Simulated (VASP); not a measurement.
# BaO (Fm-3m) in VASP: notebook

Runs on BaO. Level: PBE. Tasks: single point.

Everything below comes from runs of VASP 6.6.1. Logs are shortened: lines on timing, memory, paths and dates and some standing lists are left out, and cuts for length are marked.

### 1 The cell of the first run

The structure is cubic, space group Fm-3m (No. 225). The conventional cell has a = 5.520 Å, b = 5.520 Å, c = 5.520 Å, α = 90.00°, β = 90.00°, γ = 90.00°. Ba (site symmetry m-3m) has 6 O at 2.76 Å within 3.6 Å. O (site symmetry m-3m) has 6 Ba at 2.76 Å within 3.6 Å.

### 2 Single point, PBE

Contents of INCAR:

```
SYSTEM = BaO
ALGO = Normal ; EDIFF = 1E-6
ENCUT = 600 ; GGA = PE
GGA_COMPAT = .False. ; ISIF = 2
ISMEAR = 0 ; LASPH = .True.
LCHARG = .True. ; LELF = .True.
LREAL = .False. ; LVHAR = .True.
LWAVE = .False. ; NBANDS = 15
NELM = 120 ; PREC = Accurate
SIGMA = 0.1
```

Contents of KPOINTS:

```
k-points
0
Gamma
  6 6 6
  0 0 0
```

Contents of POSCAR:

```
BaO
1.0
    0.0000000000      2.7600000000      2.7600000000
    2.7600000000      0.0000000000      2.7600000000
    2.7600000000      2.7600000000      0.0000000000
Ba O
1 1
Direct
    0.0000000000      0.0000000000      0.0000000000
    0.5000000000      0.5000000000      0.5000000000
```

Potentials or basis: VASP PAW PBE potentials, release 64 (Ba_sv, O).

Run with:

```
$ cat potpaw_PBE.64/Ba_sv/POTCAR potpaw_PBE.64/O/POTCAR > POTCAR
$ mpirun -np 1 vasp_std > vasp.out
```

OUTCAR:

```text
SYSTEM = BaO
   EDIFF = 1E-6
   ENCUT = 600
   GGA = PE
   ISIF = 2
   ISMEAR = 0
   LASPH = .True.
   LREAL = .False.
   NELM = 120
   PREC = Accurate

 ion  position               nearest neighbor table
   1  0.000  0.000  0.000-   2 2.76   2 2.76   2 2.76   2 2.76   2 2.76   2 2.76
   2  0.500  0.500  0.500-   1 2.76   1 2.76   1 2.76   1 2.76   1 2.76   1 2.76

  LATTYP: Found a face centered cubic cell.
 ALAT       =     5.5200000000

  Lattice vectors:

 A1 = (   0.0000000000,   2.7600000000,   2.7600000000)
 A2 = (   2.7600000000,   0.0000000000,   2.7600000000)
 A3 = (   2.7600000000,   2.7600000000,   0.0000000000)

Analysis of symmetry for initial positions (statically):
=====================================================================
 Subroutine PRICEL returns:
 Original cell was already a primitive cell.

 Routine SETGRP: Setting up the symmetry group for a
 face centered cubic supercell.

 Subroutine GETGRP returns: Found 48 space group operations
 (whereof 48 operations were pure point group operations)
 out of a pool of 48 trial point group operations.

The static configuration has the point symmetry O_h .

Analysis of symmetry for dynamics (positions and initial velocities):
=====================================================================
 Subroutine PRICEL returns:
 Original cell was already a primitive cell.

 Routine SETGRP: Setting up the symmetry group for a
 face centered cubic supercell.

 Subroutine GETGRP returns: Found 48 space group operations
 (whereof 48 operations were pure point group operations)
 out of a pool of 48 trial point group operations.

The dynamic configuration has the point symmetry O_h .

 Subroutine INISYM returns: Found 48 space group operations
 (whereof 48 operations are pure point group operations),
 and found     1 'primitive' translations

----------------------------------------------------------------------------------------

                                     Primitive cell

  volume of cell :      42.0492

  direct lattice vectors                    reciprocal lattice vectors
     0.000000000  2.760000000  2.760000000    -0.181159420  0.181159420  0.181159420
     2.760000000  0.000000000  2.760000000     0.181159420 -0.181159420  0.181159420
     2.760000000  2.760000000  0.000000000     0.181159420  0.181159420 -0.181159420

  length of vectors
     3.903229432  3.903229432  3.903229432     0.313777320  0.313777320  0.313777320

  position of ions in fractional coordinates (direct lattice)
     0.000000000  0.000000000  0.000000000
     0.500000000  0.500000000  0.500000000

  ion indices of the primitive-cell ions
   primitive index   ion index
                 1           1
                 2           2

----------------------------------------------------------------------------------------

 KPOINTS: k-points

Automatic generation of k-mesh.
 Grid dimensions read from file:
 generate k-points for:    6    6    6

 Generating k-lattice:

  Cartesian coordinates                     Fractional coordinates (reciprocal lattice)
    -0.030193237  0.030193237  0.030193237     0.166666667  0.000000000  0.000000000
     0.030193237 -0.030193237  0.030193237     0.000000000  0.166666667  0.000000000
     0.030193237  0.030193237 -0.030193237     0.000000000  0.000000000  0.166666667

  Length of vectors
     0.052296220  0.052296220  0.052296220

  Shift w.r.t. Gamma in fractional coordinates (k-lattice)
     0.000000000  0.000000000  0.000000000

 Subroutine IBZKPT returns following result:
 ===========================================

 Found     16 irreducible k-points:

 Following reciprocal coordinates:
            Coordinates               Weight
  0.000000  0.000000  0.000000      1.000000
  0.166667  0.000000  0.000000      8.000000
  0.333333  0.000000  0.000000      8.000000
  0.500000  0.000000  0.000000      4.000000
  0.166667  0.166667  0.000000      6.000000
  0.333333  0.166667  0.000000     24.000000
[... 8 lines left out ...]
 -0.333333  0.333333  0.166667     24.000000
 -0.333333  0.500000  0.166667     12.000000
   k-points           NKPTS =     16   k-points in BZ     NKDIM =     16   number of bands    NBANDS=     15
   number of dos      NEDOS =    301   number of ions     NIONS =      2
   total plane-waves  NPLWV =  32768
   dimension x,y,z NGX =    32 NGY =   32 NGZ =   32
   dimension x,y,z NGXF=    64 NGYF=   64 NGZF=   64
   ions per type =               1   1
   NGX,Y,Z   is equivalent  to a cutoff of  13.63, 13.63, 13.63 a.u.
   NGXF,Y,Z  is equivalent  to a cutoff of  27.26, 27.26, 27.26 a.u.
 SYSTEM =  BaO
   PREC   = accura    normal or accurate (medium, high low for compatibility)
   ISTART =      0    job   : 0-new  1-cont  2-samecut
   ICHARG =      2    charge: 1-file 2-atom 10-const
   ISPIN  =      1    spin polarized calculation?
   LNONCOLLINEAR =      F non collinear calculations
   LSORBIT =      F    spin-orbit coupling
   LASPH  =      T    aspherical Exc in radial PAW
   ENCUT  =  600.0 eV  44.10 Ry    6.64 a.u.   7.80  7.80  7.80*2*pi/ulx,y,z
   NELM   =    120;   NELMIN=  2; NELMDL= -5     # of ELM steps
   EDIFF  = 0.1E-05   stopping-criterion for ELM
   LREAL  =      F    real-space projection
   EDIFFG = 0.1E-04   stopping-criterion for IOM
   NSW    =      0    number of steps for IOM
   IBRION =     -1    ionic relax: 0-MD 1-quasi-New 2-CG
   NFREE  =      0    steps in history (QN), initial steepest desc. (CG)
   ISIF   =      2    stress and relaxation
   ISYM   =      2    0-nonsym 1-usesym 2-fastsym
   POTIM  = 0.5000    time-step for ionic-motion
   TEBEG  =    0.0;   TEEND  =   0.0 temperature during run
   PSTRESS=    0.0 pullay stress
   NELECT =      16.0000    total number of electrons
   NUPDOWN=      -1.0000    fix difference up-down
   EMIN   =  10.00;   EMAX   =-10.00  energy-range for DOS
   EFERMI =   0.00;   METHOD = LEGACY
   ISMEAR =     0;   SIGMA  =   0.10  broadening in eV -4-tet -1-fermi 0-gaus
   EFERMI_NEDOS =   21; number of points for ismear=-14 and -15
   IALGO  =     38    algorithm
   IMIX   =      4    mixing-type and parameters
     AMIX     =   0.40;   BMIX     =  1.00
     AMIX_MAG =   1.60;   BMIX_MAG =  1.00
  volume/ion in A,a.u.               =      21.02       141.88
  Fermi-wavevector in a.u.,A,eV,Ry     =   1.186303  2.241788 19.147691  1.407316
  Thomas-Fermi vector in A             =   2.322479
   LORBIT       =      0    0 simple, 1 ext, 2 COOP (PROOUT), +10 PAW based schemes
   GGA     = PE    functional components
   LHFCALC =     F    Hartree Fock is set to
   AEXX    =    0.0000 exact exchange contribution
   IVDW    =     0    specifies the selected vdW correction
   LEPSILON=     F    determine dielectric tensor
   LRPA    =     F    only Hartree local field effects (RPA)
 non-spin polarized calculation
 Gauss-broadening in eV      SIGMA  =   0.10
  energy-cutoff  :      600.00
  volume of cell :       42.05
 maximum number of plane-waves:      1420
   NGX = 15   NGY = 15   NGZ = 15

 number of electron      15.9999998 magnetization

 Free energy of the ion-electron system (eV)
  ---------------------------------------------------
  ext. energy  EPLUGINS =         0.00000000
  ---------------------------------------------------
  free energy    TOTEN  =       -11.78478219 eV

  energy without entropy =      -11.78478219  energy(sigma->0) =      -11.78478219

 E-fermi :   2.4218     XC(G=0):  -9.6673

 val. band max:        1.9499266714   @ k =   0.5000   0.5000   0.0000
 cond. band min:       3.8890518659   @ k =   0.5000   0.5000   0.0000
 fundamental gap:      1.9391251946
 Fermi energy:         2.4218468813

 k-point     1 :       0.0000    0.0000    0.0000
  band No.  band energies     occupation
      1     -23.9652      2.00000
      2     -13.0995      2.00000
      3      -8.4568      2.00000
      4      -8.4568      2.00000
      5      -8.4568      2.00000
      6       1.5799      2.00000
      7       1.5799      2.00000
      8       1.5799      2.00000
      9       5.5381      0.00000
     10       6.6252      0.00000
     11       6.6252      0.00000
     12       6.6252      0.00000
     13       8.9172      0.00000
     14       8.9172      0.00000
     15      11.9296      0.00000

 k-point     2 :       0.1667    0.0000    0.0000
  band No.  band energies     occupation
      1     -23.9005      2.00000
      2     -13.2871      2.00000
      3      -8.5183      2.00000
      4      -8.4885      2.00000
      5      -8.4885      2.00000
      6       1.0373      2.00000
      7       1.2412      2.00000
      8       1.2412      2.00000
      9       6.3569      0.00000
     10       6.7359      0.00000
     11       7.1368      0.00000
     12       7.1368      0.00000
     13       9.6096      0.00000
     14       9.6096      0.00000
     15      13.5435      0.00000

 k-point     3 :       0.3333    0.0000    0.0000
  band No.  band energies     occupation
      1     -23.7661      2.00000
      2     -13.6639      2.00000
      3      -8.6280      2.00000
      4      -8.5496      2.00000
      5      -8.5496      2.00000
      6       0.2413      2.00000
      7       0.6719      2.00000
      8       0.6719      2.00000
      9       6.5784      0.00000
     10       8.3680      0.00000
     11       8.3680      0.00000
     12       8.9261      0.00000
     13      11.1569      0.00000
     14      11.1569      0.00000
     15      15.8299      0.00000
[... 199 lines left out ...]
 k-point    15 :      -0.3333    0.3333    0.1667
  band No.  band energies     occupation
      1     -23.6390      2.00000
      2     -13.5887      2.00000
      3      -9.3296      2.00000
      4      -9.3208      2.00000
      5      -8.5483      2.00000
      6       0.4826      2.00000
      7       1.3694      2.00000
      8       1.3897      2.00000
      9       6.6954      0.00000
     10       6.9446      0.00000
     11       9.3495      0.00000
     12      10.5358      0.00000
     13      11.9195      0.00000
     14      13.8841      0.00000
     15      14.5308      0.00000

 k-point    16 :      -0.3333    0.5000    0.1667
  band No.  band energies     occupation
      1     -23.6210      2.00000
      2     -13.4384      2.00000
      3      -9.7686      2.00000
      4      -9.3106      2.00000
      5      -8.6612      2.00000
      6       0.8569      2.00000
      7       1.6987      2.00000
      8       1.8276      2.00000
      9       5.2029      0.00000
     10       8.1594      0.00000
     11       8.6565      0.00000
     12      11.5282      0.00000
     13      11.7534      0.00000
     14      14.1184      0.00000
     15      14.3743      0.00000

------------------------ aborting loop because EDIFF is reached ----------------------------------------

  FORCE on cell =-STRESS in cart. coord.  units (eV):
  Direction    XX          YY          ZZ          XY          YZ          ZX
  --------------------------------------------------------------------------------------
  -------------------------------------------------------------------------------------
  Total        1.0106034      1.0106034      1.0106034      0.0000000     -0.0000000     -0.0000000
  in kB       38.5065047     38.5065047     38.5065047      0.0000000     -0.0000000     -0.0000000
  external PRESSURE =      38.5065047 kB  Pullay stress =       0.0000000 kB

 VOLUME and BASIS-vectors are now :
 -----------------------------------------------------------------------------
  energy-cutoff  :      600.00
  volume of cell :       42.05
      direct lattice vectors                 reciprocal lattice vectors
     0.000000000  2.760000000  2.760000000    -0.181159420  0.181159420  0.181159420
     2.760000000  0.000000000  2.760000000     0.181159420 -0.181159420  0.181159420
     2.760000000  2.760000000  0.000000000     0.181159420  0.181159420 -0.181159420

 POSITION                                       TOTAL-FORCE (eV/Angst)
 -----------------------------------------------------------------------------------
      0.00000      0.00000      0.00000        -0.000000     -0.000000      0.000000
      2.76000      2.76000      2.76000         0.000000      0.000000     -0.000000
 -----------------------------------------------------------------------------------
    total drift:                                0.000000     -0.000000      0.000000

  FREE ENERGIE OF THE ION-ELECTRON SYSTEM (eV)
  ---------------------------------------------------
  free  energy   TOTEN  =       -11.7847821863 eV

  energy  without entropy=      -11.7847821863  energy(sigma->0) =      -11.78478219
```

Run time: 13 s. Hardware: 1 thread of Intel Xeon Platinum 8259CL at 2.50GHz (Skylake/Cascade Lake), shared host; peak memory 0.18 GiB.

Results:

| Item | Value |
| --- | --- |
| Free energy | -11.7848 eV |
| Pressure | 3.9 GPa |
| Band gap on the k mesh | 1.94 eV |

Levels at points of the mesh, in eV from the valence-band top:
```csv
k point,band 5,band 6,band 7,band 8,band 9,band 10,band 11,band 12
"(0.00, 0.00, 0.00)",-10.41,-0.37,-0.37,-0.37,3.59,4.68,4.68,4.68
"(0.50, 0.00, 0.00)",-10.53,-2.04,-1.53,-1.53,4.94,7.18,7.18,8.24
"(0.50, 0.50, 0.00)",-11.01,-0.17,-0.17,0.00,1.94,6.01,8.93,9.46
```

Caveat: the cell stands under pressure; spin-orbit coupling is left out, which moves the levels of the heavy elements.

### 3 Single point, PBE

This run uses another cell than the first one, of 21.65 Å³/atom.

Contents of INCAR:

```
SYSTEM = BaO
PREC = Accurate
ENCUT = 600
EDIFF = 1E-6
ISMEAR = 0
SIGMA = 0.02
LREAL = .False.
LASPH = .True.
NELM = 120
ALGO = Normal
ISIF = 2
LWAVE = .False.
LCHARG = .False.
GGA = PE
NBANDS = 15
GGA_COMPAT = .False.
```

Contents of KPOINTS:

```
Automatic mesh
0
Gamma
  8 8 8
  0 0 0
```

Contents of POSCAR:

```
BaO
1.0
    0.0000000000      2.7870116211      2.7870116211
    2.7870116211      0.0000000000      2.7870116211
    2.7870116211      2.7870116211      0.0000000000
Ba O
1 1
Direct
    0.0000000000      0.0000000000      0.0000000000
    0.5000000000      0.5000000000      0.5000000000
```

Potentials or basis: VASP PAW PBE potentials, release 64 (Ba_sv, O).

Run with:

```
$ cat potpaw_PBE.64/Ba_sv/POTCAR potpaw_PBE.64/O/POTCAR > POTCAR
$ mpirun -np 1 vasp_std > vasp.out
```

Wall time 21 s (1 thread of Intel Xeon Platinum 8259CL at 2.50GHz (Skylake/Cascade Lake), shared host); peak memory 0.18 GiB.

It converged, with:

| Item | Value |
| --- | --- |
| Free energy | -11.8066 eV |
| Pressure | 1.5 GPa |
| Band gap on the k mesh | 2.04 eV |

Levels at points of the mesh, in eV from the valence-band top:
```csv
k point,band 5,band 6,band 7,band 8,band 9,band 10,band 11,band 12
"(0.00, 0.00, 0.00)",-10.46,-0.29,-0.29,-0.29,3.47,4.69,4.69,4.69
"(0.50, 0.00, 0.00)",-10.58,-1.92,-1.39,-1.39,4.91,7.10,7.10,8.08
"(0.50, 0.50, 0.00)",-11.01,-0.13,-0.13,0.00,2.04,5.90,8.80,9.28
```

Caveat: spin-orbit coupling is left out, which moves the levels of the heavy elements.

(Part 1 of 2 ends here.)
